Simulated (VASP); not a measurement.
# WS2 in VASP: single point with PBE+D3(BJ)

Aim: the single point of WS2 with PBE+D3(BJ).

All numbers are computed with VASP 6.6.1; they aren't measurements. Logs are shortened: lines on timing, memory, paths and dates and some standing lists are left out, and cuts for length are marked.

### 1 The cell of the first run

The cell holds a slab with vacuum, 3 atoms: a = 3.227 Å, b = 3.227 Å, c = 24.054 Å, α = 90.00°, β = 90.00°, γ = 120.00°.

### 2 Single point, PBE+D3(BJ)

The input, INCAR:

```
SYSTEM = WS2
PREC     = Accurate       ! precision mode
ENCUT    = 400            ! plane-wave cutoff, eV
EDIFF    = 1E-6           ! SCF threshold, eV
ISMEAR   = 0              ! smearing method
SIGMA    = 0.1            ! smearing width, eV
LREAL    = .False.        ! projectors in reciprocal space
LASPH    = .True.         ! aspherical terms in the spheres
NELM     = 120            ! most SCF steps
ALGO     = Normal         ! electronic algorithm
ISIF     = 2              ! what is computed and relaxed
LWAVE    = .False.        ! write WAVECAR
LCHARG   = .False.        ! write CHGCAR
LDIPOL   = .True.       
IDIPOL   = 3            
DIPOL    = 0.5 0.5 0.253
GGA      = PE             ! functional
IVDW     = 12             ! dispersion correction
NBANDS   = 20             ! bands
GGA_COMPAT= .False.      
NELMDL   = -8
```

The input, KPOINTS:

```
regular mesh
0
Gamma
  12 12 1
  0 0 0
```

The input, POSCAR:

```
WS2
1.0
    3.2272148145      0.0000000000      0.0000000000
   -1.6136074073      2.7948500129      0.0000000000
    0.0000000000      0.0000000000     24.0544432358
W S
1 2
Direct
    0.0000000000      0.0000000000      0.2532948608
    0.3333333333      0.6666666667      0.3195140966
    0.6666666667      0.3333333333      0.1870756249
```

Potentials or basis: VASP PAW PBE potentials, release 64 (W_sv, S).

Started as:

```console
$ cat potpaw_PBE.64/W_sv/POTCAR potpaw_PBE.64/S/POTCAR > POTCAR
$ mpirun -np 1 vasp_std > vasp.out
```

OUTCAR:

```text
SYSTEM = WS2
   PREC = Accurate
   ENCUT = 400
   EDIFF = 1E-6
   ISMEAR = 0
   LREAL = .False.
   LASPH = .True.
   NELM = 120
   ISIF = 2
   GGA = PE
   IVDW = 12
   NELMDL = -8
 IVDW          = 12

 ion  position               nearest neighbor table
   1  0.000  0.000  0.253-   2 2.45   2 2.45   2 2.45   3 2.45   3 2.45   3 2.45
   2  0.333  0.667  0.320-   1 2.45   1 2.45   1 2.45
   3  0.667  0.333  0.187-   1 2.45   1 2.45   1 2.45

  LATTYP: Found a hexagonal cell.
 ALAT       =     3.2272148145
 C/A-ratio  =     7.4536232071

  Lattice vectors:

 A1 = (   3.2272148145,   0.0000000000,   0.0000000000)
 A2 = (  -1.6136074073,   2.7948500129,   0.0000000000)
 A3 = (   0.0000000000,   0.0000000000,  24.0544432358)

Analysis of symmetry for initial positions (statically):
=====================================================================
 Subroutine PRICEL returns:
 Original cell was already a primitive cell.

 Routine SETGRP: Setting up the symmetry group for a
 hexagonal supercell.

 Subroutine GETGRP returns: Found 12 space group operations
 (whereof  6 operations were pure point group operations)
 out of a pool of 24 trial point group operations.

The static configuration has the point symmetry C_3v.
 The point group associated with its full space group is D_3d.

Analysis of symmetry for dynamics (positions and initial velocities):
=====================================================================
 Subroutine PRICEL returns:
 Original cell was already a primitive cell.

 Routine SETGRP: Setting up the symmetry group for a
 hexagonal supercell.

 Subroutine GETGRP returns: Found 12 space group operations
 (whereof  6 operations were pure point group operations)
 out of a pool of 24 trial point group operations.

The dynamic configuration has the point symmetry C_3v.
 The point group associated with its full space group is D_3d.

 Subroutine INISYM returns: Found 12 space group operations
 (whereof  6 operations are pure point group operations),
 and found     1 'primitive' translations

----------------------------------------------------------------------------------------

                                     Primitive cell

  volume of cell :     216.9610

  direct lattice vectors                    reciprocal lattice vectors
     3.227214814  0.000000000  0.000000000     0.309864715  0.178900477  0.000000000
    -1.613607407  2.794850013  0.000000000     0.000000000  0.357800954  0.000000000
     0.000000000  0.000000000 24.054443236     0.000000000  0.000000000  0.041572361

  length of vectors
     3.227214814  3.227214815 24.054443236     0.357800954  0.357800954  0.041572361

  position of ions in fractional coordinates (direct lattice)
     0.000000000  0.000000000  0.253294861
     0.333333333  0.666666667  0.319514097
     0.666666667  0.333333333  0.187075625

  ion indices of the primitive-cell ions
   primitive index   ion index
                 1           1
                 2           2
                 3           3

----------------------------------------------------------------------------------------

 KPOINTS: regular mesh

Automatic generation of k-mesh.
 Grid dimensions read from file:
 generate k-points for:   12   12    1

 Generating k-lattice:

  Cartesian coordinates                     Fractional coordinates (reciprocal lattice)
     0.025822060  0.014908373  0.000000000     0.083333333  0.000000000  0.000000000
     0.000000000  0.029816746  0.000000000     0.000000000  0.083333333  0.000000000
     0.000000000  0.000000000  0.041572361     0.000000000  0.000000000  1.000000000

  Length of vectors
     0.029816746  0.029816746  0.041572361

  Shift w.r.t. Gamma in fractional coordinates (k-lattice)
     0.000000000  0.000000000  0.000000000

 Subroutine IBZKPT returns following result:
 ===========================================

 Found     19 irreducible k-points:

 Following reciprocal coordinates:
            Coordinates               Weight
  0.000000  0.000000  0.000000      1.000000
  0.083333  0.000000  0.000000      6.000000
  0.166667 -0.000000  0.000000      6.000000
  0.250000  0.000000  0.000000      6.000000
  0.333333 -0.000000  0.000000      6.000000
  0.416667 -0.000000  0.000000      6.000000
[... 11 lines left out ...]
  0.333333  0.250000  0.000000     12.000000
  0.333333  0.333333  0.000000      2.000000
   k-points           NKPTS =     19   k-points in BZ     NKDIM =     19   number of bands    NBANDS=     20
   number of dos      NEDOS =    301   number of ions     NIONS =      3
   total plane-waves  NPLWV =  92160
   dimension x,y,z NGX =    24 NGY =   24 NGZ =  160
   dimension x,y,z NGXF=    48 NGYF=   48 NGZF=  320
   ions per type =               1   2
   NGX,Y,Z   is equivalent  to a cutoff of  12.36, 12.36, 11.06 a.u.
   NGXF,Y,Z  is equivalent  to a cutoff of  24.73, 24.73, 22.12 a.u.
 SYSTEM =  WS2
   PREC   = accura    normal or accurate (medium, high low for compatibility)
   ISTART =      0    job   : 0-new  1-cont  2-samecut
   ICHARG =      2    charge: 1-file 2-atom 10-const
   ISPIN  =      1    spin polarized calculation?
   LNONCOLLINEAR =      F non collinear calculations
   LSORBIT =      F    spin-orbit coupling
   LASPH  =      T    aspherical Exc in radial PAW
   ENCUT  =  400.0 eV  29.40 Ry    5.42 a.u.   5.26  5.26 39.23*2*pi/ulx,y,z
   NELM   =    120;   NELMIN=  2; NELMDL= -8     # of ELM steps
   EDIFF  = 0.1E-05   stopping-criterion for ELM
   LREAL  =      F    real-space projection
   EDIFFG = 0.1E-04   stopping-criterion for IOM
   NSW    =      0    number of steps for IOM
   IBRION =     -1    ionic relax: 0-MD 1-quasi-New 2-CG
   NFREE  =      0    steps in history (QN), initial steepest desc. (CG)
   ISIF   =      2    stress and relaxation
   ISYM   =      2    0-nonsym 1-usesym 2-fastsym
   POTIM  = 0.5000    time-step for ionic-motion
   TEBEG  =    0.0;   TEEND  =   0.0 temperature during run
   PSTRESS=    0.0 pullay stress
   NELECT =      26.0000    total number of electrons
   NUPDOWN=      -1.0000    fix difference up-down
   EMIN   =  10.00;   EMAX   =-10.00  energy-range for DOS
   EFERMI =   0.00;   METHOD = LEGACY
   ISMEAR =     0;   SIGMA  =   0.10  broadening in eV -4-tet -1-fermi 0-gaus
   EFERMI_NEDOS =   21; number of points for ismear=-14 and -15
   IALGO  =     38    algorithm
   IMIX   =      4    mixing-type and parameters
     AMIX     =   0.40;   BMIX     =  1.00
     AMIX_MAG =   1.60;   BMIX_MAG =  1.00
  volume/ion in A,a.u.               =      72.32       488.04
  Fermi-wavevector in a.u.,A,eV,Ry     =   0.807121  1.525238  8.863441  0.651445
  Thomas-Fermi vector in A             =   1.915681
   LORBIT       =      0    0 simple, 1 ext, 2 COOP (PROOUT), +10 PAW based schemes
   GGA     = PE    functional components
   LHFCALC =     F    Hartree Fock is set to
   AEXX    =    0.0000 exact exchange contribution
   IVDW    =    12    specifies the selected vdW correction
   LEPSILON=     F    determine dielectric tensor
   LRPA    =     F    only Hartree local field effects (RPA)
 non-spin polarized calculation
 Gauss-broadening in eV      SIGMA  =   0.10
  energy-cutoff  :      400.00
  volume of cell :      216.96
 maximum number of plane-waves:      3980
 NGX is ok and might be reduce to    24
   NGX = 11   NGY = 11   NGZ = 79

 dipolmoment           0.000000      0.000000     -0.000149 electrons x Angstroem

 number of electron      26.0000001 magnetization

 dipolmoment           0.000000      0.000000      0.000006 electrons x Angstroem

 Free energy of the ion-electron system (eV)
  ---------------------------------------------------
  ext. energy  EPLUGINS =         0.00000000
  ---------------------------------------------------
  free energy    TOTEN  =       -22.76807317 eV

  energy without entropy =      -22.75562197  energy(sigma->0) =      -22.76184757

 E-fermi :  -1.7988     XC(G=0):  -3.2101

 val. band max:       -1.8297010390   @ k =   0.3333   0.2500   0.0000
 cond. band min:      -1.7620687359   @ k =   0.0833   0.0000   0.0000
 fundamental gap:      0.0676323030
 Fermi energy:        -1.7987932144

 k-point     1 :       0.0000    0.0000    0.0000
  band No.  band energies     occupation
      1     -76.8281      2.00000
      2     -40.9621      2.00000
      3     -40.9621      2.00000
      4     -40.9141      2.00000
      5     -17.0605      2.00000
      6     -15.6555      2.00000
[... 12 lines left out ...]
     19       2.6630      0.00000
     20       3.2099      0.00000

 k-point     2 :       0.0833    0.0000    0.0000
  band No.  band energies     occupation
      1     -76.8272      2.00000
      2     -40.9812      2.00000
      3     -40.9666      2.00000
      4     -40.9107      2.00000
      5     -16.9471      2.00000
      6     -15.6240      2.00000
[... 12 lines left out ...]
     19       2.8237      0.00000
     20       3.3637      0.00000

 k-point     3 :       0.1667   -0.0000    0.0000
  band No.  band energies     occupation
      1     -76.8247      2.00000
      2     -41.0332      2.00000
      3     -40.9789      2.00000
      4     -40.9014      2.00000
      5     -16.6235      2.00000
      6     -15.5345      2.00000
[... 12 lines left out ...]
     19       3.2726      0.00000
     20       3.7876      0.00000

 k-point     4 :       0.2500    0.0000    0.0000
  band No.  band energies     occupation
      1     -76.8213      2.00000
      2     -41.1033      2.00000
      3     -40.9956      2.00000
      4     -40.8888      2.00000
      5     -16.1460      2.00000
      6     -15.3958      2.00000
[... 12 lines left out ...]
     19       3.9349      0.00000
     20       4.4167      0.00000

 k-point     5 :       0.3333   -0.0000    0.0000
  band No.  band energies     occupation
      1     -76.8180      2.00000
      2     -41.1726      2.00000
      3     -41.0122      2.00000
      4     -40.8761      2.00000
      5     -15.6595      2.00000
      6     -15.1772      2.00000
[... 12 lines left out ...]
     19       4.3055      0.00000
     20       4.5896      0.00000

 k-point     6 :       0.4167   -0.0000    0.0000
  band No.  band energies     occupation
      1     -76.8155      2.00000
      2     -41.2228      2.00000
      3     -41.0244      2.00000
      4     -40.8667      2.00000
      5     -15.4097      2.00000
      6     -14.8158      2.00000
[... 12 lines left out ...]
     19       3.4076      0.00000
     20       5.2415      0.00000

 k-point     7 :       0.5000    0.0000    0.0000
  band No.  band energies     occupation
      1     -76.8146      2.00000
      2     -41.2411      2.00000
      3     -41.0288      2.00000
      4     -40.8633      2.00000
      5     -15.3505      2.00000
      6     -14.6184      2.00000
[... 12 lines left out ...]
     19       3.7003      0.00000
     20       4.9429      0.00000
[... 162 lines left out ...]
 k-point    15 :       0.3333    0.1667    0.0000
  band No.  band energies     occupation
      1     -76.8146      2.00000
      2     -41.2057      2.00000
      3     -41.0653      2.00000
      4     -40.8633      2.00000
      5     -15.1926      2.00000
      6     -14.8303      2.00000
[... 12 lines left out ...]
     19       4.4852      0.00000
     20       5.6982      0.00000

 k-point    16 :       0.4167    0.1667    0.0000
  band No.  band energies     occupation
      1     -76.8138      2.00000
      2     -41.2178      2.00000
      3     -41.0730      2.00000
      4     -40.8604      2.00000
      5     -15.1475      2.00000
      6     -14.6541      2.00000
[... 12 lines left out ...]
     19       4.1286      0.00000
     20       6.3808      0.00000

 k-point    17 :       0.2500    0.2500    0.0000
  band No.  band energies     occupation
      1     -76.8146      2.00000
      2     -41.1887      2.00000
      3     -41.0827      2.00000
      4     -40.8634      2.00000
      5     -15.0461      2.00000
      6     -14.9936      2.00000
[... 12 lines left out ...]
     19       5.2400      0.00000
     20       5.3322      0.00000

 k-point    18 :       0.3333    0.2500    0.0000
  band No.  band energies     occupation
      1     -76.8134      2.00000
      2     -41.1913      2.00000
      3     -41.1116      2.00000
      4     -40.8587      2.00000
      5     -14.9633      2.00000
      6     -14.7439      2.00000
[... 12 lines left out ...]
     19       5.2639      0.00000
     20       6.0733      0.00000

 k-point    19 :       0.3333    0.3333    0.0000
  band No.  band energies     occupation
      1     -76.8129      2.00000
      2     -41.1573      2.00000
      3     -41.1573      2.00000
      4     -40.8570      2.00000
      5     -14.7954      2.00000
      6     -14.7954      2.00000
[... 12 lines left out ...]
     19       6.3164      0.00000
     20       6.3375      0.00000

------------------------ aborting loop because EDIFF is reached ----------------------------------------

 vacuum level on the upper side and lower side of the slab       (xc-potential included)        -0.009        -0.009

 Edisp (eV)   -0.88882

 E8    (eV) :    -0.4003

  FORCE on cell =-STRESS in cart. coord.  units (eV):
  Direction    XX          YY          ZZ          XY          YZ          ZX
  --------------------------------------------------------------------------------------
  -------------------------------------------------------------------------------------
  Total      -1.88412    -1.88412    -1.51111     0.00000     0.00000    -0.00000
  in kB     -13.91351   -13.91351   -11.15901     0.00000     0.00000    -0.00000
  external pressure =      -13.00 kB  Pullay stress =        0.00 kB

 VOLUME and BASIS-vectors are now :
 -----------------------------------------------------------------------------
  energy-cutoff  :      400.00
  volume of cell :      216.96
      direct lattice vectors                 reciprocal lattice vectors
     3.227214814  0.000000000  0.000000000     0.309864715  0.178900477  0.000000000
    -1.613607407  2.794850013  0.000000000     0.000000000  0.357800954  0.000000000
     0.000000000  0.000000000 24.054443236     0.000000000  0.000000000  0.041572361

 POSITION                                       TOTAL-FORCE (eV/Angst)
 -----------------------------------------------------------------------------------
      0.00000      0.00000      6.09287        -0.000000     -0.000000     -0.000000
     -0.00000      1.86323      7.68573         0.000000     -0.000000     -0.466002
      1.61361      0.93162      4.50000        -0.000000      0.000000      0.466002
 -----------------------------------------------------------------------------------
    total drift:                                0.000000      0.000000      0.000092

  FREE ENERGIE OF THE ION-ELECTRON SYSTEM (eV)
  ---------------------------------------------------
  free  energy   TOTEN  =       -23.6568934156 eV

  energy  without entropy=      -23.6444422107  energy(sigma->0) =      -23.65066781

 vacuum level on the upper side and lower side of the slab         3.083         3.083
```

Run time: 2.6 min. Hardware: 1 thread of AMD EPYC 7R43 (Zen 3), shared host; peak memory 0.25 GiB.

What came out:

- Free energy: -23.6569 eV
- Largest force: 0.466 eV/Å
- Band gap on the k mesh: zero (bands 13 and 14 overlap by 1.20 eV)
- Dispersion energy per atom: -0.296 eV

Forces on the atoms (eV/Å):
```
W    0.000  0.000  0.000
S    0.000  0.000 -0.466
S    0.000  0.000  0.466
```

Levels at points of the mesh, in eV from the Fermi level:
| k point | band 11 | band 12 | band 13 | band 14 | band 15 | band 16 |
| --- | --- | --- | --- | --- | --- | --- |
| (0.00, 0.00, 0.00) | -0.85 | -0.76 | -0.76 | -0.56 | -0.56 | 3.29 |
| (0.50, 0.00, 0.00) | -3.18 | -2.14 | -1.93 | 1.56 | 2.23 | 3.67 |

Caveat: spin-orbit coupling is left out, which moves the levels of the heavy elements.
